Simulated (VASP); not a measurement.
# CsH (Fm-3m) in VASP: notebook

CsH is run at these levels: HSE06, PBE0; tasks: single point.

Program: VASP 6.6.1. These are calculated values, not measurements. Logs are shortened: lines on timing, memory, paths and dates and some standing lists are left out, and cuts for length are marked.

## Step 1: The cell of the first run

Symmetry: Fm-3m, No. 225, cubic system. The conventional cell has a = 6.378 Å, b = 6.378 Å, c = 6.378 Å, α = 90.00°, β = 90.00°, γ = 90.00°. Cs (site symmetry m-3m) has 6 H at 3.19 Å within 4.2 Å. Within 4.2 Å of H (site symmetry m-3m) lie 6 Cs at 3.19 Å.

## Step 2: Single point, HSE06

POSCAR

```
CsH
1.0
    0.0000000000      3.1891954590      3.1891954590
    3.1891954590      0.0000000000      3.1891954590
    3.1891954590      3.1891954590      0.0000000000
Cs H
1 1
Direct
    0.0000000000      0.0000000000      0.0000000000
    0.5000000000      0.5000000000      0.5000000000
```

INCAR.step1

```
SYSTEM = CsH
ALGO     = Normal         ! electronic algorithm
EDIFF    = 1E-5           ! SCF threshold, eV
ENCUT    = 520            ! plane-wave cutoff, eV
GGA      = PE             ! functional
ISIF     = 2              ! what is computed and relaxed
ISMEAR   = 0              ! smearing method
LASPH    = .True.         ! aspherical terms in the spheres
LCHARG   = .False.        ! write CHGCAR
LREAL    = .False.        ! projectors in reciprocal space
LWAVE    = .True.         ! write WAVECAR
NBANDS   = 12             ! bands
NELM     = 80             ! most SCF steps
PREC     = Accurate       ! precision mode
SIGMA    = 0.01           ! smearing width, eV
```

INCAR.step2

```
SYSTEM = CsH
ALGO     = Normal         ! electronic algorithm
EDIFF    = 1E-6           ! SCF threshold, eV
ENCUT    = 520            ! plane-wave cutoff, eV
GGA      = PE             ! functional
HFSCREEN = 0.2079         ! screening, 1/A
ISIF     = 2              ! what is computed and relaxed
ISMEAR   = 0              ! smearing method
ISTART   = 1            
LASPH    = .True.         ! aspherical terms in the spheres
LCHARG   = .False.        ! write CHGCAR
LHFCALC  = .True.         ! exact exchange
LREAL    = .False.        ! projectors in reciprocal space
LWAVE    = .False.        ! write WAVECAR
NBANDS   = 12             ! bands
NELM     = 80             ! most SCF steps
PREC     = Accurate       ! precision mode
PRECFOCK = Normal       
SIGMA    = 0.01           ! smearing width, eV
```

KPOINTS

```
k-points
0
Gamma
  6 6 6
  0 0 0
```

Potentials or basis: VASP PAW PBE potentials, release 64 (Cs_sv, H).

Started as:

```console
cat potpaw_PBE.64/Cs_sv/POTCAR potpaw_PBE.64/H/POTCAR > POTCAR
cp INCAR.step1 INCAR
mpirun -np 1 vasp_std > vasp.out
cp INCAR.step2 INCAR
mpirun -np 1 vasp_std > vasp.out
```

OUTCAR:

```text
SYSTEM = CsH
   EDIFF = 1E-6
   ENCUT = 520
   GGA = PE
   HFSCREEN = 0.2079
   ISIF = 2
   ISMEAR = 0
   ISTART = 1
   LASPH = .True.
   LHFCALC = .True.
   LREAL = .False.
   NELM = 80
   PREC = Accurate
   PRECFOCK = Normal

 ion  position               nearest neighbor table
   1  0.000  0.000  0.000-
   2  0.500  0.500  0.500-

  LATTYP: Found a face centered cubic cell.
 ALAT       =     6.3783909180

  Lattice vectors:

 A1 = (   0.0000000000,   3.1891954590,   3.1891954590)
 A2 = (   3.1891954590,   0.0000000000,   3.1891954590)
 A3 = (   3.1891954590,   3.1891954590,   0.0000000000)

Analysis of symmetry for initial positions (statically):
=====================================================================
 Subroutine PRICEL returns:
 Original cell was already a primitive cell.

 Routine SETGRP: Setting up the symmetry group for a
 face centered cubic supercell.

 Subroutine GETGRP returns: Found 48 space group operations
 (whereof 48 operations were pure point group operations)
 out of a pool of 48 trial point group operations.

The static configuration has the point symmetry O_h .

Analysis of symmetry for dynamics (positions and initial velocities):
=====================================================================
 Subroutine PRICEL returns:
 Original cell was already a primitive cell.

 Routine SETGRP: Setting up the symmetry group for a
 face centered cubic supercell.

 Subroutine GETGRP returns: Found 48 space group operations
 (whereof 48 operations were pure point group operations)
 out of a pool of 48 trial point group operations.

The dynamic configuration has the point symmetry O_h .

 Subroutine INISYM returns: Found 48 space group operations
 (whereof 48 operations are pure point group operations),
 and found     1 'primitive' translations

----------------------------------------------------------------------------------------

                                     Primitive cell

  volume of cell :      64.8744

  direct lattice vectors                    reciprocal lattice vectors
     0.000000000  3.189195459  3.189195459    -0.156779353  0.156779353  0.156779353
     3.189195459  0.000000000  3.189195459     0.156779353 -0.156779353  0.156779353
     3.189195459  3.189195459  0.000000000     0.156779353  0.156779353 -0.156779353

  length of vectors
     4.510203471  4.510203471  4.510203471     0.271549805  0.271549805  0.271549805

  position of ions in fractional coordinates (direct lattice)
[... 87 lines left out ...]
   IALGO  =     38    algorithm
   IMIX   =      1    mixing-type and parameters
     AMIX     =   0.40;   BMIX     =  1.00
     AMIX_MAG =   1.60;   BMIX_MAG =  1.00
  volume/ion in A,a.u.               =      32.44       218.90
  Fermi-wavevector in a.u.,A,eV,Ry     =   0.877776  1.658756 10.483162  0.770491
  Thomas-Fermi vector in A             =   1.997771
   LORBIT       =      0    0 simple, 1 ext, 2 COOP (PROOUT), +10 PAW based schemes
   GGA     = PE    functional components
   LHFCALC =     T    Hartree Fock is set to
   PRECFOCK=normal    Normal, Fast or Accurate (Low or Medium for compatibility)
   ENCUT4O =  -1.0   cutoff for four orbital integrals eV
   NKREDX  =     1    reduce k-point grid by
   NKREDY  =     1    reduce k-point grid by
   NKREDZ  =     1    reduce k-point grid by
   AEXX    =    0.2500 exact exchange contribution
   HFSCREEN=    0.2079 screening length (either q_TF or 0.3 A-1)
   HFSCREENC=   0.2079 screening length for correlation (either q_TF or 0.3 A-1)
   ENCUTFOCK=  -1.0 apply spherical cutoff to Coloumb kernel
   IVDW    =     0    specifies the selected vdW correction
   LEPSILON=     F    determine dielectric tensor
   LRPA    =     F    only Hartree local field effects (RPA)
 non-spin polarized calculation
 Gauss-broadening in eV      SIGMA  =   0.01
  energy-cutoff  :      520.00
  volume of cell :       64.87
 maximum number of plane-waves:      1807
 NGX is ok and might be reduce to    36

 number of electron       9.9999999 magnetization

 Free energy of the ion-electron system (eV)
  ---------------------------------------------------
  ext. energy  EPLUGINS =         0.00000000
  ---------------------------------------------------
  free energy    TOTEN  =        -5.20298579 eV

  energy without entropy =       -5.20298579  energy(sigma->0) =       -5.20298579

 E-fermi :  -0.4368     XC(G=0):  -6.0752

 val. band max:       -0.5648082820   @ k =   0.5000   0.0000   0.0000
 cond. band min:       2.6823067271   @ k =   0.5000   0.0000   0.0000
 fundamental gap:      3.2471150092
 Fermi energy:        -0.4367857933

 k-point     1 :       0.0000    0.0000    0.0000
  band No.  band energies     occupation
      1     -23.4632      2.00000
      2      -8.8977      2.00000
      3      -8.8977      2.00000
      4      -8.8977      2.00000
      5      -2.3383      2.00000
      6       5.7891      0.00000
      7       5.7891      0.00000
      8       5.7891      0.00000
      9       6.4186      0.00000
     10       7.6473      0.00000
     11       7.6473      0.00000
     12       9.4480      0.00000
[... 211 lines left out ...]
 k-point    16 :      -0.3333    0.5000    0.1667
  band No.  band energies     occupation
      1     -23.3504      2.00000
      2      -9.5193      2.00000
      3      -9.2952      2.00000
      4      -9.2200      2.00000
      5      -1.4520      2.00000
      6       4.1278      0.00000
      7       5.3085      0.00000
      8       6.2018      0.00000
      9       9.0327      0.00000
     10       9.2999      0.00000
     11       9.6543      0.00000
     12       9.8103      0.00000

------------------------ aborting loop because EDIFF is reached ----------------------------------------

  FORCE on cell =-STRESS in cart. coord.  units (eV):
  Direction    XX          YY          ZZ          XY          YZ          ZX
  --------------------------------------------------------------------------------------
  -------------------------------------------------------------------------------------
  Total        0.0476863      0.0476863      0.0476863      0.0000000      0.0000000      0.0000000
  in kB        1.1776889      1.1776889      1.1776889      0.0000000      0.0000000      0.0000000
  external PRESSURE =       1.1776889 kB  Pullay stress =       0.0000000 kB

 VOLUME and BASIS-vectors are now :
 -----------------------------------------------------------------------------
  energy-cutoff  :      520.00
  volume of cell :       64.87
      direct lattice vectors                 reciprocal lattice vectors
     0.000000000  3.189195459  3.189195459    -0.156779353  0.156779353  0.156779353
     3.189195459  0.000000000  3.189195459     0.156779353 -0.156779353  0.156779353
     3.189195459  3.189195459  0.000000000     0.156779353  0.156779353 -0.156779353

 POSITION                                       TOTAL-FORCE (eV/Angst)
 -----------------------------------------------------------------------------------
      0.00000      0.00000      0.00000        -0.000000     -0.000000     -0.000000
      3.18920      3.18920      3.18920         0.000000      0.000000      0.000000
 -----------------------------------------------------------------------------------
    total drift:                                0.000260      0.000371      0.000383

  FREE ENERGIE OF THE ION-ELECTRON SYSTEM (eV)
  ---------------------------------------------------
  free  energy   TOTEN  =        -5.2029857941 eV

  energy  without entropy=       -5.2029857941  energy(sigma->0) =       -5.20298579
```

OUTCAR.step1:

```text
SYSTEM = CsH
   EDIFF = 1E-5
   ENCUT = 520
   GGA = PE
   ISIF = 2
   ISMEAR = 0
[... 454 lines left out ...]
      0.00000      0.00000      0.00000         0.000000      0.000000     -0.000000
      3.18920      3.18920      3.18920        -0.000000     -0.000000      0.000000
 -----------------------------------------------------------------------------------
    total drift:                               -0.000000      0.000000      0.000000

  FREE ENERGIE OF THE ION-ELECTRON SYSTEM (eV)
  ---------------------------------------------------
  free  energy   TOTEN  =        -4.5497289599 eV

  energy  without entropy=       -4.5497289599  energy(sigma->0) =       -4.54972896
```

OSZICAR.step1:

```text
N       E                     dE             d eps       ncg     rms          rms(c)
DAV:   1     0.450388177785E+02    0.45039E+02   -0.41608E+03   384   0.688E+02
DAV:   2    -0.119789130730E+01   -0.46237E+02   -0.44044E+02   476   0.111E+02
DAV:   3    -0.535402719546E+01   -0.41561E+01   -0.41471E+01   492   0.357E+01
DAV:   4    -0.539030993768E+01   -0.36283E-01   -0.36280E-01   448   0.392E+00
DAV:   5    -0.539045484731E+01   -0.14491E-03   -0.14491E-03   492   0.259E-01    0.379E+00
DAV:   6    -0.467112838092E+01    0.71933E+00   -0.59978E-01   436   0.287E+00    0.159E+00
DAV:   7    -0.452720892607E+01    0.14392E+00   -0.63355E-01   436   0.273E+00    0.677E-01
DAV:   8    -0.455929427378E+01   -0.32085E-01   -0.79614E-02   424   0.116E+00    0.454E-01
DAV:   9    -0.454932958917E+01    0.99647E-02   -0.18921E-02   440   0.587E-01    0.379E-02
DAV:  10    -0.454963624207E+01   -0.30665E-03   -0.28933E-03   408   0.207E-01    0.294E-02
DAV:  11    -0.454976400161E+01   -0.12776E-03   -0.36459E-04   412   0.870E-02    0.312E-02
DAV:  12    -0.454972745778E+01    0.36544E-04   -0.10526E-04   428   0.482E-02    0.155E-03
DAV:  13    -0.454972895990E+01   -0.15021E-05   -0.95781E-06   388   0.132E-02
   1 F= -.45497290E+01 E0= -.45497290E+01  d E =-.584514E-20
```

Wall time 61 min (1 thread of AMD EPYC 7R43 (Zen 3), shared host); peak memory 0.3 GiB.

What came out:

```
Free energy            : -5.2030 eV
Pressure               : 0.1 GPa
Band gap on the k mesh : 3.25 eV
```

Caveat: the PAW data sets were made with another functional, which shifts forces and pressure a little; spin-orbit coupling is left out, which moves the levels of the heavy elements. A k mesh can miss the band edges.

## Step 3: Single point, PBE0

POSCAR is that of step 2.

INCAR.step1

```
ALGO = Normal
EDIFF = 1E-5
ENCUT = 520
GGA = PE
ISIF = 2
ISMEAR = 0
LASPH = T
LREAL = F
LWAVE = T
NBANDS = 12
NELM = 60
PREC = Accurate
SIGMA = 0.01
```

INCAR.step2

```
AEXX = 0.25
ALGO = Normal
EDIFF = 1E-7
ENCUT = 520
GGA = PE
ISIF = 2
ISMEAR = 0
ISTART = 1
LASPH = T
LCHARG = T
LELF = T
LHFCALC = T
LREAL = F
LVHAR = T
LWAVE = F
NBANDS = 12
NELM = 60
PREC = Accurate
PRECFOCK = Normal
SIGMA = 0.01
```

KPOINTS

```
k-points
0
Gamma
  6 6 6
```

Potentials or basis: VASP PAW PBE potentials, release 64 (Cs_sv, H).

Started as:

```console
cat potpaw_PBE.64/Cs_sv/POTCAR potpaw_PBE.64/H/POTCAR > POTCAR
cp INCAR.step1 INCAR
mpirun -np 1 vasp_std > vasp.out
cp INCAR.step2 INCAR
mpirun -np 1 vasp_std > vasp.out
```

Wall time 55 min (1 thread of AMD EPYC 7R43 (Zen 3), shared host); peak memory 0.2 GiB.

The run converged. Its results:

```
Free energy            : -5.5509 eV
Pressure               : 0.1 GPa
Band gap on the k mesh : 3.96 eV
```

Levels at points of the mesh, in eV from the valence-band top:
```csv
k point,band 3,band 4,band 5,band 6,band 7,band 8
"(0.00, 0.00, 0.00)",-8.35,-8.35,-1.83,7.11,7.11,7.11
"(0.50, 0.00, 0.00)",-8.45,-8.45,0.00,3.96,6.60,6.60
"(0.50, 0.50, 0.00)",-8.63,-8.63,-1.25,4.93,7.40,10.05
```

Caveat: the PAW data sets were made with another functional, which shifts forces and pressure a little; spin-orbit coupling is left out, which moves the levels of the heavy elements.
